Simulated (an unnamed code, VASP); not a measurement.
**AgCl: VASP beside the unnamed code**

Contents of INCAR:

```
SYSTEM = AgCl
ALGO     = Normal         ! electronic algorithm
EDIFF    = 1E-6           ! SCF threshold, eV
EDIFFG   = -0.01          ! ionic threshold
ENCUT    = 600            ! plane-wave cutoff, eV
GGA      = PE             ! functional
IBRION   = 2              ! ionic algorithm
ISIF     = 3              ! what is computed and relaxed
ISMEAR   = 0              ! smearing method
LASPH    = .True.         ! aspherical terms in the spheres
LCHARG   = .False.        ! write CHGCAR
LREAL    = .False.        ! projectors in reciprocal space
LWAVE    = .False.        ! write WAVECAR
NELM     = 100            ! most SCF steps
NSW      = 100            ! ionic steps
PREC     = Accurate       ! precision mode
SIGMA    = 0.02           ! smearing width, eV
```

File KPOINTS:

```
k-points
0
Gamma
  8 8 8
  0 0 0
```

POSCAR

```
AgCl
1.0
    0.0000000000      3.0296700899      3.0296700899
    3.0296700899      0.0000000000      3.0296700899
    3.0296700899      3.0296700899      0.0000000000
Ag Cl
1 1
Direct
    0.0000000000      0.0000000000      0.0000000000
    0.2500000000      0.2500000000      0.2500000000
```

Input for the unnamed code:

```yaml
crystal:
  lattice:
    - [0.0, 3.0296700899, 3.0296700899]
    - [3.0296700899, 0.0, 3.0296700899]
    - [3.0296700899, 3.0296700899, 0.0]
  atoms:
    - { symbol: Ag, position: [0.0, 0.0, 0.0] }
    - { symbol: Cl, position: [0.25, 0.25, 0.25] }
basis:
  ecutwfc: 420
kpoints:
  mp_grid: { grid: [8, 8, 8] }
hamiltonian:
  xc: pbe
scf:
  occupations: { method: gaussian, width: 0.02 }
output:
  forces: true
  stress: true
  eigenvalues: true
  write_density: true
  write_potential: true
  elf: true
  volumetric_format: npy
relax:
  adjacent_minimum: "off"
  f_tol: 0.01
  max_steps: 80
  cell: { stress_tol: 0.05 }
```

Change from the starting cell: species swapped into the GaP type (F-43m, No. 216).

Alike in both runs: task relaxation of cell and atoms; functional PBE; k mesh 8 × 8 × 8; occupations gaussian, width 0.02 eV; no spin polarisation.

|  | VASP | unnamed code |
| --- | --- | --- |
| version | VASP 6.6.1 | unnamed code |
| potentials or method | VASP PAW PBE potentials, release 64 (Ag, Cl) | scalar-relativistic, plane waves, PAW |
| plane-wave cutoff (eV) | 600 | 420 |
| valence electrons in the cell | 18 | 26 |

The unnamed code gave:

| Item | Value |
| --- | --- |
| gap on the k mesh at the Fermi level, each at its own relaxed structure (eV) | 1.29 |
| relaxed volume (Å³/atom) | 27.81 |
| relaxed length of the cell vector where the two differ most in proportion (Å) | 4.285 |

Task: What did VASP give for the same quantities?

Result: gap on the k mesh at the Fermi level, each at its own relaxed structure (eV): 1.29; relaxed volume (Å³/atom): 27.75; relaxed length of the cell vector where the two differ most in proportion (Å): 4.282.

VASP's potentials hold 18 valence electrons a cell and the unnamed code's 26, so a difference there can come from the potentials and not from the codes.

How long it took:

|  | VASP | unnamed code |
| --- | --- | --- |
| wall time | not given | 4.8 s |
| run on | 1 core | 1 thread |
| processor | Intel Xeon Platinum 8488C (Sapphire Rapids) | Arm Neoverse V2 |
| launch command | `mpirun -np 1 vasp_std > vasp.out` | `dft run input.yaml --threads 1 --pin off --max-ram 2048MiB --backend cpu --events-out ev --progress --plain --runs-dir out` |

Each run was timed once on a shared host, so it is rough. The unnamed code's time covers its whole relaxation, of 2 steps. The unnamed code was a development build. These times show the scale of the cost.
